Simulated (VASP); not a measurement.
Input of a VASP 6.6.1 run:

Contents of INCAR:

```
SYSTEM = Cr
ALGO = Normal
EDIFF = 1E-6
ENCUT = 520
GGA = CA
ISIF = 2
ISMEAR = -1
LASPH = .TRUE.
LCHARG = .FALSE.
LREAL = .FALSE.
LWAVE = .FALSE.
NBANDS = 12
NELM = 80
PREC = Accurate
SIGMA = 0.2
```

The input KPOINTS:

```
k-points
0
G
  16 16 16
  0 0 0
```

The input POSCAR:

```
Cr
1.0
   -1.3942485114      1.3942485114      1.3942485114
    1.3942485114     -1.3942485114      1.3942485114
    1.3942485114      1.3942485114     -1.3942485114
Cr
1
Direct
    0.0000000000      0.0000000000      0.0000000000
```

Potentials or basis: VASP PAW LDA potentials, release 64 (Cr_pv).

Run with:

```console
$ cat potpaw_LDA.64/Cr_pv/POTCAR > POTCAR
$ mpirun -np 1 vasp_std > vasp.out
```

Problem. Predict the pressure.

Solution. 0.8 GPa.

Problem. What does it give for the band gap on the k mesh?

Solution. Zero (band 6 reaches 14.45 eV, above the bottom of band 7 at 10.74 eV).

Caveat: the run has no spin polarisation. Spin polarisation is off, so any magnetic state and its effect on volume and gap are missing.

Time and hardware: the LDA single point behind this took 8 s (wall time) on one MPI rank of Intel Xeon Platinum 8488C (Sapphire Rapids). The host was shared with other jobs, which can slow a run.
